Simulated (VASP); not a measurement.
# TaRu2 (I4/mmm) in VASP: relaxation of cell and atoms with PBE

Aim: the relaxation of cell and atoms of TaRu2 with PBE.

All numbers are computed with VASP 6.6.1; they aren't measurements. Logs are shortened: lines on timing, memory, paths and dates and some standing lists are left out, and cuts for length are marked.

### 1 The cell of the first run

Symmetry: I4/mmm, No. 139, tetragonal system. Conventional cell: a = 3.131 Å, b = 3.131 Å, c = 9.583 Å, α = 90.00°, β = 90.00°, γ = 90.00°. Within 3.5 Å of Ta (site symmetry 4/mmm) lie 10 Ru at 2.66 to 3.32 Å and 4 Ta at 3.13 Å. Within 3.5 Å of Ru (site symmetry 4mm) lie 5 Ta at 2.66 to 3.32 Å and 9 Ru at 2.88 to 3.13 Å.

### 2 Relaxation of cell and atoms, PBE

Contents of INCAR:

```
PREC = Accurate
ENCUT = 600
EDIFF = 1E-6
ISMEAR = 0
SIGMA = 0.1
LREAL = False
LASPH = True
NELM = 100
ALGO = Fast
ISIF = 3
LWAVE = False
LCHARG = False
GGA = PE
IBRION = 2
NSW = 100
EDIFFG = -0.01
KPAR = 4
```

Contents of KPOINTS:

```
Automatic mesh
0
Gamma
  20 20 20
```

Contents of POSCAR:

```
TaRu2
1.0
   -1.5655260597      1.5655260597      4.7913998390
    1.5655260597     -1.5655260597      4.7913998390
    1.5655260597      1.5655260597     -4.7913998390
Ta Ru
1 2
Direct
    0.5000000000      0.5000000000      0.0000000000
    0.8460469459      0.8460469459      0.0000000000
    0.1539530541      0.1539530541      0.0000000000
```

Potentials or basis: VASP PAW PBE potentials, release 64 (Ta_pv, Ru_pv).

Command:

```
> cat potpaw_PBE.64/Ta_pv/POTCAR potpaw_PBE.64/Ru_pv/POTCAR > POTCAR
> mpirun -np 4 vasp_std > vasp.out
```

OUTCAR:

```text
PREC = Accurate
   ENCUT = 600
   EDIFF = 1E-6
   ISMEAR = 0
   LREAL = False
   LASPH = True
   NELM = 100
   ISIF = 3
   GGA = PE
   IBRION = 2
   NSW = 100
   EDIFFG = -0.01

 ion  position               nearest neighbor table
   1  0.500  0.500  0.000-   3 2.66   2 2.66   3 2.66   2 2.66   3 2.66   2 2.66   2 2.66   3 2.66
                             2 3.32   3 3.32
   2  0.846  0.846  0.000-   1 2.66   1 2.66   1 2.66   1 2.66   3 2.88   3 2.88   3 2.88   3 2.88
                             3 2.95   1 3.32
   3  0.154  0.154  0.000-   1 2.66   1 2.66   1 2.66   1 2.66   2 2.88   2 2.88   2 2.88   2 2.88
                             2 2.95   1 3.32

  LATTYP: Found a body centered tetragonal cell.
 ALAT       =     3.1310521194
 C/A-ratio  =     3.0605685605

  Lattice vectors:

 A1 = (  -1.5655260597,   1.5655260597,   4.7913998390)
 A2 = (   1.5655260597,  -1.5655260597,   4.7913998390)
 A3 = (   1.5655260597,   1.5655260597,  -4.7913998390)

Analysis of symmetry for initial positions (statically):
=====================================================================
 Subroutine PRICEL returns:
 Original cell was already a primitive cell.

 Routine SETGRP: Setting up the symmetry group for a
 body centered tetragonal supercell.

 Subroutine GETGRP returns: Found 16 space group operations
 (whereof 16 operations were pure point group operations)
 out of a pool of 16 trial point group operations.

The static configuration has the point symmetry D_4h.

Analysis of symmetry for dynamics (positions and initial velocities):
=====================================================================
 Subroutine PRICEL returns:
 Original cell was already a primitive cell.

 Routine SETGRP: Setting up the symmetry group for a
 body centered tetragonal supercell.

 Subroutine GETGRP returns: Found 16 space group operations
 (whereof 16 operations were pure point group operations)
 out of a pool of 16 trial point group operations.

The dynamic configuration has the point symmetry D_4h.

 Subroutine INISYM returns: Found 16 space group operations
 (whereof 16 operations are pure point group operations),
 and found     1 'primitive' translations

----------------------------------------------------------------------------------------

                                     Primitive cell

  volume of cell :      46.9724

  direct lattice vectors                    reciprocal lattice vectors
    -1.565526060  1.565526060  4.791399839     0.000000000  0.319381461  0.104353637
     1.565526060 -1.565526060  4.791399839     0.319381461  0.000000000  0.104353637
     1.565526060  1.565526060 -4.791399839     0.319381461  0.319381461  0.000000000

  length of vectors
     5.278186820  5.278186820  5.278186820     0.335997320  0.335997320  0.451673594

  position of ions in fractional coordinates (direct lattice)
     0.500000000  0.500000000  0.000000000
     0.846046946  0.846046946  0.000000000
     0.153953054  0.153953054  0.000000000

  ion indices of the primitive-cell ions
   primitive index   ion index
                 1           1
                 2           2
                 3           3

----------------------------------------------------------------------------------------

 KPOINTS: Automatic mesh

Automatic generation of k-mesh.
 Grid dimensions read from file:
 generate k-points for:   20   20   20

 Generating k-lattice:

  Cartesian coordinates                     Fractional coordinates (reciprocal lattice)
     0.000000000  0.015969073  0.005217682     0.050000000  0.000000000  0.000000000
     0.015969073  0.000000000  0.005217682     0.000000000  0.050000000  0.000000000
     0.015969073  0.015969073  0.000000000     0.000000000  0.000000000  0.050000000

  Length of vectors
     0.016799866  0.016799866  0.022583680

  Shift w.r.t. Gamma in fractional coordinates (k-lattice)
     0.000000000  0.000000000  0.000000000

 Subroutine IBZKPT returns following result:
 ===========================================

 Found    641 irreducible k-points:

 Following reciprocal coordinates:
            Coordinates               Weight
  0.000000  0.000000  0.000000      1.000000
  0.050000 -0.000000  0.000000      8.000000
  0.100000  0.000000  0.000000      8.000000
  0.150000  0.000000 -0.000000      8.000000
  0.200000  0.000000  0.000000      8.000000
  0.250000  0.000000  0.000000      8.000000
[... 16 lines left out ...]
 -0.400000  0.050000  0.000000     16.000000
 -0.350000  0.050000  0.000000     16.000000
 [... further k-points ...]
   k-points           NKPTS =    641   k-points in BZ     NKDIM =    641   number of bands    NBANDS=     23
   number of dos      NEDOS =    301   number of ions     NIONS =      3
   total plane-waves  NPLWV =  74088
   dimension x,y,z NGX =    42 NGY =   42 NGZ =   42
   dimension x,y,z NGXF=    84 NGYF=   84 NGZF=   84
   ions per type =               1   2
   NGX,Y,Z   is equivalent  to a cutoff of  13.23, 13.23, 13.23 a.u.
   NGXF,Y,Z  is equivalent  to a cutoff of  26.46, 26.46, 26.46 a.u.
 SYSTEM =  unknown system
   PREC   = accura    normal or accurate (medium, high low for compatibility)
   ISTART =      0    job   : 0-new  1-cont  2-samecut
   ICHARG =      2    charge: 1-file 2-atom 10-const
   ISPIN  =      1    spin polarized calculation?
   LNONCOLLINEAR =      F non collinear calculations
   LSORBIT =      F    spin-orbit coupling
   LASPH  =      T    aspherical Exc in radial PAW
   ENCUT  =  600.0 eV  44.10 Ry    6.64 a.u.  10.54 10.54 10.54*2*pi/ulx,y,z
   NELM   =    100;   NELMIN=  2; NELMDL= -5     # of ELM steps
   EDIFF  = 0.1E-05   stopping-criterion for ELM
   LREAL  =      F    real-space projection
   EDIFFG = -.1E-01   stopping-criterion for IOM
   NSW    =    100    number of steps for IOM
   IBRION =      2    ionic relax: 0-MD 1-quasi-New 2-CG
   NFREE  =      1    steps in history (QN), initial steepest desc. (CG)
   ISIF   =      3    stress and relaxation
   ISYM   =      2    0-nonsym 1-usesym 2-fastsym
   POTIM  = 0.5000    time-step for ionic-motion
   TEBEG  =    0.0;   TEEND  =   0.0 temperature during run
   PSTRESS=    0.0 pullay stress
   NELECT =      39.0000    total number of electrons
   NUPDOWN=      -1.0000    fix difference up-down
   EMIN   =  10.00;   EMAX   =-10.00  energy-range for DOS
   EFERMI =   0.00;   METHOD = LEGACY
   ISMEAR =     0;   SIGMA  =   0.10  broadening in eV -4-tet -1-fermi 0-gaus
   EFERMI_NEDOS =   21; number of points for ismear=-14 and -15
   IALGO  =     68    algorithm
   IMIX   =      4    mixing-type and parameters
     AMIX     =   0.40;   BMIX     =  1.00
     AMIX_MAG =   1.60;   BMIX_MAG =  1.00
  volume/ion in A,a.u.               =      15.66       105.66
  Fermi-wavevector in a.u.,A,eV,Ry     =   1.538681  2.907686 32.212342  2.367540
  Thomas-Fermi vector in A             =   2.645016
   LORBIT       =      0    0 simple, 1 ext, 2 COOP (PROOUT), +10 PAW based schemes
   GGA     = PE    functional components
   LHFCALC =     F    Hartree Fock is set to
   AEXX    =    0.0000 exact exchange contribution
   IVDW    =     0    specifies the selected vdW correction
   LEPSILON=     F    determine dielectric tensor
   LRPA    =     F    only Hartree local field effects (RPA)
 conjugate gradient relaxation of ions
 non-spin polarized calculation
 RMM-DIIS sequential band-by-band and
 Gauss-broadening in eV      SIGMA  =   0.10
  energy-cutoff  :      600.00
  volume of cell :       46.97
 maximum number of plane-waves:      1584
   NGX = 21   NGY = 21   NGZ = 21

--------------------------------------- Ionic step        1  -------------------------------------------

 number of electron      39.0000002 magnetization

 Free energy of the ion-electron system (eV)
  ---------------------------------------------------
  ext. energy  EPLUGINS =         0.00000000
  ---------------------------------------------------
  free energy    TOTEN  =       -30.43870112 eV

  energy without entropy =      -30.42123016  energy(sigma->0) =      -30.42996564

------------------------ aborting loop because EDIFF is reached ----------------------------------------

  FORCE on cell =-STRESS in cart. coord.  units (eV):
  Direction    XX          YY          ZZ          XY          YZ          ZX
  --------------------------------------------------------------------------------------
  -------------------------------------------------------------------------------------
  Total        0.0712199      0.0712199      0.0316268      0.0000000     -0.0000000      0.0000000
  in kB        2.4292323      2.4292323      1.0787563      0.0000000     -0.0000000      0.0000000
  external PRESSURE =       1.9790736 kB  Pullay stress =       0.0000000 kB

 VOLUME and BASIS-vectors are now :
 -----------------------------------------------------------------------------
  energy-cutoff  :      600.00
  volume of cell :       46.97
      direct lattice vectors                 reciprocal lattice vectors
    -1.565526060  1.565526060  4.791399839     0.000000000  0.319381461  0.104353637
     1.565526060 -1.565526060  4.791399839     0.319381461  0.000000000  0.104353637
     1.565526060  1.565526060 -4.791399839     0.319381461  0.319381461  0.000000000
[... 149 lines left out ...]
 POSITION                                       TOTAL-FORCE (eV/Angst)
 -----------------------------------------------------------------------------------
      0.00000      0.00000      4.79234         0.000000      0.000000      0.000000
      0.00000      0.00000      8.10827        -0.000000     -0.000000     -0.017608
      0.00000      0.00000      1.47641         0.000000      0.000000      0.017608
 -----------------------------------------------------------------------------------
    total drift:                                0.000000      0.000000     -0.000000

  FREE ENERGIE OF THE ION-ELECTRON SYSTEM (eV)
  ---------------------------------------------------
  free  energy   TOTEN  =       -30.4387693474 eV

  energy  without entropy=      -30.4212451043  energy(sigma->0) =      -30.43000723

--------------------------------------- Ionic step        6  -------------------------------------------

 number of electron      39.0000002 magnetization

 Free energy of the ion-electron system (eV)
  ---------------------------------------------------
  ext. energy  EPLUGINS =         0.00000000
  ---------------------------------------------------
  free energy    TOTEN  =       -30.43880244 eV

  energy without entropy =      -30.42125253  energy(sigma->0) =      -30.43002748

 E-fermi :   9.6282     XC(G=0): -13.2557

 val. band max:        9.6263373210   @ k =  -0.2500  -0.4500   0.1000
 cond. band min:       9.6283672068   @ k =   0.3000   0.1500   0.0500
 fundamental gap:      0.0020298858
 Fermi energy:         9.6281649032

 k-point     1 :       0.0000    0.0000    0.0000
  band No.  band energies     occupation
      1     -33.2442      2.00000
      2     -33.0042      2.00000
      3     -33.0042      2.00000
      4     -32.9506      2.00000
      5     -32.9022      2.00000
      6     -32.9022      2.00000
[... 15 lines left out ...]
     22      10.8866      0.00000
     23      11.3752      0.00000
[... 575 lines left out ...]
      1     -33.2317      2.00000
      2     -33.1393      2.00000
      3     -32.9852      2.00000
      4     -32.9702      2.00000
      5     -32.9286      2.00000
      6     -32.9184      2.00000
[... 15 lines left out ...]
     22      10.6181      0.00000
     23      11.4565      0.00000

 [... further k-points ...]

------------------------ aborting loop because EDIFF is reached ----------------------------------------

  FORCE on cell =-STRESS in cart. coord.  units (eV):
  Direction    XX          YY          ZZ          XY          YZ          ZX
  --------------------------------------------------------------------------------------
  -------------------------------------------------------------------------------------
  Total        0.0054589      0.0054589     -0.0087637      0.0000000      0.0000000      0.0000000
  in kB        0.1861205      0.1861205     -0.2987966      0.0000000      0.0000000      0.0000000
  external PRESSURE =       0.0244814 kB  Pullay stress =       0.0000000 kB

 VOLUME and BASIS-vectors are now :
 -----------------------------------------------------------------------------
  energy-cutoff  :      600.00
  volume of cell :       46.99
      direct lattice vectors                 reciprocal lattice vectors
    -1.566121684  1.566121684  4.789732163     0.000000000  0.319259994  0.104389971
     1.566121684 -1.566121684  4.789732163     0.319259994  0.000000000  0.104389971
     1.566121684  1.566121684 -4.789732163     0.319259994  0.319259994  0.000000000

 POSITION                                       TOTAL-FORCE (eV/Angst)
 -----------------------------------------------------------------------------------
      0.00000      0.00000      4.78973         0.000000      0.000000      0.000000
      1.56612      1.56612      3.31323        -0.000000     -0.000000      0.001440
      0.00000      0.00000      1.47650         0.000000      0.000000     -0.001440
 -----------------------------------------------------------------------------------
    total drift:                                0.000000      0.000000     -0.000000

  FREE ENERGIE OF THE ION-ELECTRON SYSTEM (eV)
  ---------------------------------------------------
  free  energy   TOTEN  =       -30.4388024402 eV

  energy  without entropy=      -30.4212525267  energy(sigma->0) =      -30.43002748

 reached required accuracy - stopping structural energy minimisation
```

It took 25 min on 4 MPI ranks of Oxide Virtual Turin-like, shared host; peak memory 0.91 GiB.

What came out:

```
Free energy                           : -30.4388 eV
Relaxed volume                        : 15.66 Å³/atom
Relaxed cell                          : a = 5.277 Å, b = 5.277 Å, c = 5.277 Å, α = 145.47°, β = 145.47°, γ = 49.63°
Space group after relaxing (to 0.1 Å) : I4/mmm (No. 139)
Energy gained by relaxing             : 0.0 meV/atom
Ionic steps                           : 6
Pressure after relaxing               : 0.0 GPa
Band gap on the k mesh                : zero (an odd number of electrons rules out a gap without spin polarisation)
```

Step by step:
| step | energy change (eV) | largest force (eV/Å) | pressure (GPa) | volume (Å³) |
| --- | --- | --- | --- | --- |
| 1 | 0.0000 | 0.0442 | 0.20 | 46.97 |
| 2 | 0.0001 | 0.0259 | -0.59 | 47.10 |
| 3 | -0.0001 | 0.0188 | -0.07 | 47.02 |
| 4 | -0.0001 | 0.0147 | -0.12 | 47.03 |
| 5 | -0.0001 | 0.0176 | -0.07 | 47.02 |
| 6 | -0.0001 | 0.0014 | 0.00 | 46.99 |

Final structure:
```cif
data_structure
_symmetry_space_group_name_H-M 'P 1'
_symmetry_Int_Tables_number 1
_cell_length_a 5.2770
_cell_length_b 5.2770
_cell_length_c 5.2770
_cell_angle_alpha 145.471
_cell_angle_beta 145.471
_cell_angle_gamma 49.633
_cell_volume 46.99
loop_
_atom_site_label
_atom_site_type_symbol
_atom_site_fract_x
_atom_site_fract_y
_atom_site_fract_z
_atom_site_occupancy
Ta1 Ta 0.50000 0.50000 0.00000 1
Ru1 Ru 0.84587 0.84587 0.00000 1
Ru2 Ru 0.15413 0.15413 0.00000 1
```

Levels at points of the mesh, in eV from the Fermi level:
| k point | band 17 | band 18 | band 19 | band 20 | band 21 | band 22 | band 23 |
| --- | --- | --- | --- | --- | --- | --- | --- |
| (0.00, 0.00, 0.00) | -1.90 | -0.88 | -0.88 | -0.06 | 0.10 | 1.26 | 1.75 |
| (0.50, 0.00, 0.00) | -2.21 | -1.33 | 0.00 | 0.62 | 0.86 | 1.20 | 1.52 |
| (0.50, 0.50, 0.00) | -1.36 | 0.36 | 0.37 | 0.41 | 0.45 | 1.28 | 3.29 |
| (0.50, 0.50, 0.50) | -1.22 | -1.22 | -1.14 | -1.12 | 0.14 | 0.19 | 3.17 |

Caveat: spin-orbit coupling is left out, which moves the levels of the heavy elements.
